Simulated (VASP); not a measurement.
# SnO2 (Fm-3m) in VASP: further runs

Aim: see how the results for SnO2 move with the level of theory and the settings. Levels: revPBE+D3(BJ), RPBE+D4. Tasks: single point, relaxation of cell and atoms.

Everything below comes from runs of VASP 6.6.1. Logs are shortened: lines on timing, memory, paths and dates and some standing lists are left out, and cuts for length are marked.

### 1 The cell of the first run

The structure is cubic, space group Fm-3m (No. 225). The conventional cell has a = 5.111 Å, b = 5.111 Å, c = 5.111 Å, α = 90.00°, β = 90.00°, γ = 90.00°. Within 2.9 Å of Sn (site symmetry m-3m) lie 8 O at 2.21 Å. O (site symmetry -43m) has 4 Sn at 2.21 Å and 6 O at 2.56 Å within 2.9 Å.

### 2 Single point, revPBE+D3(BJ)

File INCAR:

```
SYSTEM = SnO2
PREC     = Accurate       ! precision mode
ENCUT    = 520            ! plane-wave cutoff, eV
EDIFF    = 1E-7           ! SCF threshold, eV
ISMEAR   = -1             ! smearing method
SIGMA    = 0.05           ! smearing width, eV
LREAL    = .False.        ! projectors in reciprocal space
LASPH    = .True.         ! aspherical terms in the spheres
NELM     = 100            ! most SCF steps
ALGO     = Normal         ! electronic algorithm
ISIF     = 2              ! what is computed and relaxed
LWAVE    = .False.        ! write WAVECAR
LCHARG   = .False.        ! write CHGCAR
GGA      = RE             ! functional
IVDW     = 12             ! dispersion correction
NBANDS   = 20             ! bands
```

File KPOINTS:

```
regular mesh
0
Gamma
  9 9 9
  0 0 0
```

File POSCAR:

```
SnO2
1.0
    0.0000000000      2.5556110164      2.5556110164
    2.5556110164      0.0000000000      2.5556110164
    2.5556110164      2.5556110164      0.0000000000
Sn O
1 2
Direct
    0.0000000000      0.0000000000      0.0000000000
    0.7500000000      0.7500000000      0.7500000000
    0.2500000000      0.2500000000      0.2500000000
```

Potentials or basis: VASP PAW PBE potentials, release 64 (Sn_d, O).

Launch:

```bash
cat potpaw_PBE.64/Sn_d/POTCAR potpaw_PBE.64/O/POTCAR > POTCAR
mpirun -np 1 vasp_std > vasp.out
```

OUTCAR:

```text
SYSTEM = SnO2
   PREC = Accurate
   ENCUT = 520
   EDIFF = 1E-7
   ISMEAR = -1
   LREAL = .False.
   LASPH = .True.
   NELM = 100
   ISIF = 2
   GGA = RE
   IVDW = 12
 IVDW          = 12

 ion  position               nearest neighbor table
   1  0.000  0.000  0.000-   2 2.21   2 2.21   2 2.21   2 2.21   3 2.21   3 2.21   3 2.21   3 2.21

   2  0.750  0.750  0.750-   1 2.21   1 2.21   1 2.21   1 2.21
   3  0.250  0.250  0.250-   1 2.21   1 2.21   1 2.21   1 2.21

  LATTYP: Found a face centered cubic cell.
 ALAT       =     5.1112220328

  Lattice vectors:

 A1 = (   0.0000000000,   2.5556110164,   2.5556110164)
 A2 = (   2.5556110164,   0.0000000000,   2.5556110164)
 A3 = (   2.5556110164,   2.5556110164,   0.0000000000)

Analysis of symmetry for initial positions (statically):
=====================================================================
 Subroutine PRICEL returns:
 Original cell was already a primitive cell.

 Routine SETGRP: Setting up the symmetry group for a
 face centered cubic supercell.

 Subroutine GETGRP returns: Found 48 space group operations
 (whereof 48 operations were pure point group operations)
 out of a pool of 48 trial point group operations.

The static configuration has the point symmetry O_h .

Analysis of symmetry for dynamics (positions and initial velocities):
=====================================================================
 Subroutine PRICEL returns:
 Original cell was already a primitive cell.

 Routine SETGRP: Setting up the symmetry group for a
 face centered cubic supercell.

 Subroutine GETGRP returns: Found 48 space group operations
 (whereof 48 operations were pure point group operations)
 out of a pool of 48 trial point group operations.

The dynamic configuration has the point symmetry O_h .

 Subroutine INISYM returns: Found 48 space group operations
 (whereof 48 operations are pure point group operations),
 and found     1 'primitive' translations

----------------------------------------------------------------------------------------

                                     Primitive cell

  volume of cell :      33.3821

  direct lattice vectors                    reciprocal lattice vectors
     0.000000000  2.555611016  2.555611016    -0.195647928  0.195647928  0.195647928
     2.555611016  0.000000000  2.555611016     0.195647928 -0.195647928  0.195647928
     2.555611016  2.555611016  0.000000000     0.195647928  0.195647928 -0.195647928

  length of vectors
     3.614179760  3.614179760  3.614179760     0.338872152  0.338872152  0.338872152

[... 81 lines left out ...]
   NELM   =    100;   NELMIN=  2; NELMDL= -5     # of ELM steps
   EDIFF  = 0.1E-06   stopping-criterion for ELM
   LREAL  =      F    real-space projection
   EDIFFG = 0.1E-05   stopping-criterion for IOM
   NSW    =      0    number of steps for IOM
   IBRION =     -1    ionic relax: 0-MD 1-quasi-New 2-CG
   NFREE  =      0    steps in history (QN), initial steepest desc. (CG)
   ISIF   =      2    stress and relaxation
   ISYM   =      2    0-nonsym 1-usesym 2-fastsym
   POTIM  = 0.5000    time-step for ionic-motion
   TEBEG  =    0.0;   TEEND  =   0.0 temperature during run
   PSTRESS=    0.0 pullay stress
   NELECT =      26.0000    total number of electrons
   NUPDOWN=      -1.0000    fix difference up-down
   EMIN   =  10.00;   EMAX   =-10.00  energy-range for DOS
   EFERMI =   0.00;   METHOD = LEGACY
   ISMEAR =    -1;   SIGMA  =   0.05  broadening in eV -4-tet -1-fermi 0-gaus
   EFERMI_NEDOS =   21; number of points for ismear=-14 and -15
   IALGO  =     38    algorithm
   IMIX   =      4    mixing-type and parameters
     AMIX     =   0.40;   BMIX     =  1.00
     AMIX_MAG =   1.60;   BMIX_MAG =  1.00
  volume/ion in A,a.u.               =      11.13        75.09
  Fermi-wavevector in a.u.,A,eV,Ry     =   1.506241  2.846383 30.868390  2.268763
  Thomas-Fermi vector in A             =   2.616985
   LORBIT       =      0    0 simple, 1 ext, 2 COOP (PROOUT), +10 PAW based schemes
   GGA     = RE    functional components
   LHFCALC =     F    Hartree Fock is set to
   AEXX    =    0.0000 exact exchange contribution
   IVDW    =    12    specifies the selected vdW correction
   LEPSILON=     F    determine dielectric tensor
   LRPA    =     F    only Hartree local field effects (RPA)
 non-spin polarized calculation
  energy-cutoff  :      520.00
  volume of cell :       33.38
 maximum number of plane-waves:       914
   NGX = 13   NGY = 13   NGZ = 13

 number of electron      25.9999983 magnetization

 Free energy of the ion-electron system (eV)
  ---------------------------------------------------
  ext. energy  EPLUGINS =         0.00000000
  ---------------------------------------------------
  free energy    TOTEN  =       -16.81254541 eV

  energy without entropy =      -16.81184302  energy(sigma->0) =      -16.81219421

 E-fermi :   7.9064     XC(G=0): -11.6185

 val. band max:        7.8437021571   @ k =   0.0000   0.0000   0.0000
 cond. band min:       9.0124915336   @ k =   0.1111   0.0000   0.0000
 fundamental gap:      1.1687893765
 Fermi energy:         7.9064089318

 k-point     1 :       0.0000    0.0000    0.0000
  band No.  band energies     occupation
      1     -12.8504      2.00000
      2     -12.8504      2.00000
      3     -12.8504      2.00000
      4     -12.7176      2.00000
      5     -12.7176      2.00000
      6     -11.7717      2.00000
[... 541 lines left out ...]
     19      24.8794      0.00000
     20      25.5155      0.00000

 [... further k-points ...]

------------------------ aborting loop because EDIFF is reached ----------------------------------------

 Edisp (eV)   -1.37567

 E8    (eV) :    -0.9157

  FORCE on cell =-STRESS in cart. coord.  units (eV):
  Direction    XX          YY          ZZ          XY          YZ          ZX
  --------------------------------------------------------------------------------------
  -------------------------------------------------------------------------------------
  Total       0.12721     0.12721     0.12721    -0.00000     0.00000     0.00000
  in kB       6.10543     6.10543     6.10543    -0.00000     0.00000     0.00000
  external pressure =        6.11 kB  Pullay stress =        0.00 kB

 VOLUME and BASIS-vectors are now :
 -----------------------------------------------------------------------------
  energy-cutoff  :      520.00
  volume of cell :       33.38
      direct lattice vectors                 reciprocal lattice vectors
     0.000000000  2.555611016  2.555611016    -0.195647928  0.195647928  0.195647928
     2.555611016  0.000000000  2.555611016     0.195647928 -0.195647928  0.195647928
     2.555611016  2.555611016  0.000000000     0.195647928  0.195647928 -0.195647928

 POSITION                                       TOTAL-FORCE (eV/Angst)
 -----------------------------------------------------------------------------------
      0.00000      0.00000      0.00000        -0.000000      0.000000     -0.000000
      3.83342      3.83342      3.83342         0.000000      0.000000      0.000000
      1.27781      1.27781      1.27781        -0.000000     -0.000000     -0.000000
 -----------------------------------------------------------------------------------
    total drift:                               -0.000000     -0.000000      0.000000

  FREE ENERGIE OF THE ION-ELECTRON SYSTEM (eV)
  ---------------------------------------------------
  free  energy   TOTEN  =       -18.1882150862 eV

  energy  without entropy=      -18.1875126915  energy(sigma->0) =      -18.18786389
```

OSZICAR:

```text
N       E                     dE             d eps       ncg     rms          rms(c)
DAV:   1     0.245398929808E+03    0.24540E+03   -0.13502E+04  1524   0.202E+03
DAV:   2     0.627600614976E+01   -0.23912E+03   -0.22692E+03  1504   0.511E+02
DAV:   3    -0.192421589963E+02   -0.25518E+02   -0.25220E+02  1628   0.135E+02
DAV:   4    -0.199302736415E+02   -0.68811E+00   -0.68761E+00  1552   0.233E+01
DAV:   5    -0.199458728345E+02   -0.15599E-01   -0.15598E-01  1788   0.364E+00    0.109E+01
DAV:   6    -0.167801636412E+02    0.31657E+01   -0.11027E+01  2124   0.567E+01    0.388E+00
DAV:   7    -0.168151050162E+02   -0.34941E-01   -0.67334E-01  1504   0.588E+00    0.197E+00
DAV:   8    -0.168124670374E+02    0.26380E-02   -0.70808E-02  1540   0.260E+00    0.376E-01
DAV:   9    -0.168115097142E+02    0.95732E-03   -0.12503E-02  1980   0.164E+00    0.909E-02
DAV:  10    -0.168125299135E+02   -0.10202E-02   -0.24602E-03  1508   0.480E-01    0.247E-02
DAV:  11    -0.168125367231E+02   -0.68096E-05   -0.74206E-05  1896   0.141E-01    0.164E-02
DAV:  12    -0.168125442300E+02   -0.75068E-05   -0.17911E-05  1508   0.315E-02    0.564E-03
DAV:  13    -0.168125451110E+02   -0.88102E-06   -0.41760E-06  1564   0.183E-02    0.148E-03
DAV:  14    -0.168125452678E+02   -0.15681E-06   -0.18387E-07  1364   0.486E-03    0.889E-04
DAV:  15    -0.168125453811E+02   -0.11327E-06   -0.38741E-08  1252   0.232E-03    0.184E-04
DAV:  16    -0.168125454101E+02   -0.29014E-07   -0.87651E-09   908   0.136E-03
   1 F= -.18188215E+02 E0= -.18187864E+02  d E =-.702395E-03
```

It took 24 s on 1 thread of Intel Xeon Platinum 8375C at 2.90GHz (Ice Lake), shared host; peak memory 0.18 GiB.

Results:

```yaml
Free_energy: -18.1882 eV
Pressure: 0.6 GPa
Dispersion_energy_per_atom: -0.459 eV
```

Caveat: the PAW data sets were made with another functional, which shifts forces and pressure a little; spin-orbit coupling is left out, which moves the levels of the heavy elements; pairwise dispersion overbinds metals, which lowers pressure and volume.

### 3 Single point, RPBE+D4

File INCAR:

```
SYSTEM = SnO2
ALGO = Normal ; EDIFF = 1E-7
ENCUT = 520 ; GGA = RP
ISIF = 2 ; ISMEAR = -1
IVDW = 13 ; LASPH = .True.
LCHARG = .True. ; LELF = .True.
LREAL = .False. ; LVHAR = .True.
LWAVE = .False. ; NBANDS = 20
NELM = 60 ; PREC = Accurate
SIGMA = 0.05
```

File KPOINTS:

```
k-points
0
Gamma
  9 9 9
  0 0 0
```

File POSCAR:

```
SnO2
1.0
    0.0000000000      2.5558039643      2.5558039643
    2.5558039643      0.0000000000      2.5558039643
    2.5558039643      2.5558039643      0.0000000000
Sn O
1 2
Direct
    0.0000000000      0.0000000000      0.0000000000
    0.7500000000      0.7500000000      0.7500000000
    0.2500000000      0.2500000000      0.2500000000
```

Potentials or basis: VASP PAW PBE potentials, release 64 (Sn_d, O).

Launch:

```bash
cat potpaw_PBE.64/Sn_d/POTCAR potpaw_PBE.64/O/POTCAR > POTCAR
mpirun -np 1 vasp_std > vasp.out
```

OUTCAR:

```text
SYSTEM = SnO2
   EDIFF = 1E-7
   ENCUT = 520
   GGA = RP
   ISIF = 2
   ISMEAR = -1
   IVDW = 13
   LASPH = .True.
   LREAL = .False.
   NELM = 60
   PREC = Accurate

 ion  position               nearest neighbor table
   1  0.000  0.000  0.000-   2 2.21   2 2.21   2 2.21   2 2.21   3 2.21   3 2.21   3 2.21   3 2.21

   2  0.750  0.750  0.750-   1 2.21   1 2.21   1 2.21   1 2.21
   3  0.250  0.250  0.250-   1 2.21   1 2.21   1 2.21   1 2.21

  LATTYP: Found a face centered cubic cell.
 ALAT       =     5.1116079286

  Lattice vectors:

 A1 = (   0.0000000000,   2.5558039643,   2.5558039643)
 A2 = (   2.5558039643,   0.0000000000,   2.5558039643)
 A3 = (   2.5558039643,   2.5558039643,   0.0000000000)

Analysis of symmetry for initial positions (statically):
=====================================================================
 Subroutine PRICEL returns:
 Original cell was already a primitive cell.

 Routine SETGRP: Setting up the symmetry group for a
 face centered cubic supercell.

 Subroutine GETGRP returns: Found 48 space group operations
 (whereof 48 operations were pure point group operations)
 out of a pool of 48 trial point group operations.

The static configuration has the point symmetry O_h .
[... 161 lines left out ...]

 E-fermi :   7.9470     XC(G=0): -11.5567

 val. band max:        7.8990381413   @ k =   0.0000   0.0000   0.0000
 cond. band min:       9.0628910533   @ k =   0.1111   0.0000   0.0000
 fundamental gap:      1.1638529120
 Fermi energy:         7.9470166755

 k-point     1 :       0.0000    0.0000    0.0000
  band No.  band energies     occupation
      1     -12.8342      2.00000
      2     -12.8342      2.00000
      3     -12.8342      2.00000
      4     -12.7036      2.00000
      5     -12.7036      2.00000
      6     -11.7478      2.00000
[... 541 lines left out ...]
     19      24.9308      0.00000
     20      25.5646      0.00000

 [... further k-points ...]

------------------------ aborting loop because EDIFF is reached ----------------------------------------

  DFT-D4 for vdW energy calculation

  Edisp (eV):   -1.76880

  FORCE on cell =-STRESS in cart. coord.  units (eV):
  Direction    XX          YY          ZZ          XY          YZ          ZX
  --------------------------------------------------------------------------------------
  -------------------------------------------------------------------------------------
  Total       0.13004     0.13004     0.13004     0.00000     0.00000     0.00000
  in kB       6.24003     6.24003     6.24003     0.00000     0.00000     0.00000
  external pressure =        6.24 kB  Pullay stress =        0.00 kB

 VOLUME and BASIS-vectors are now :
 -----------------------------------------------------------------------------
  energy-cutoff  :      520.00
  volume of cell :       33.39
      direct lattice vectors                 reciprocal lattice vectors
     0.000000000  2.555803964  2.555803964    -0.195633158  0.195633158  0.195633158
     2.555803964  0.000000000  2.555803964     0.195633158 -0.195633158  0.195633158
     2.555803964  2.555803964  0.000000000     0.195633158  0.195633158 -0.195633158

 POSITION                                       TOTAL-FORCE (eV/Angst)
 -----------------------------------------------------------------------------------
      0.00000      0.00000      0.00000        -0.000000      0.000000     -0.000000
      3.83371      3.83371      3.83371         0.000000      0.000000      0.000000
      1.27790      1.27790      1.27790        -0.000000     -0.000000     -0.000000
 -----------------------------------------------------------------------------------
    total drift:                                0.000000     -0.000000      0.000000

  FREE ENERGIE OF THE ION-ELECTRON SYSTEM (eV)
  ---------------------------------------------------
  free  energy   TOTEN  =       -18.4246632133 eV

  energy  without entropy=      -18.4239895813  energy(sigma->0) =      -18.42432640
```

Wall time 29 s (1 thread of Intel Xeon Platinum 8375C at 2.90GHz (Ice Lake), shared host); peak memory 0.17 GiB.

Results:

```yaml
Free_energy: -18.4247 eV
Pressure: 0.6 GPa
Dispersion_energy_per_atom: -0.590 eV
```

Caveat: the PAW data sets were made with another functional, which shifts forces and pressure a little; spin-orbit coupling is left out, which moves the levels of the heavy elements; pairwise dispersion overbinds metals, which lowers pressure and volume.

(Continued in part 2 of 2.)
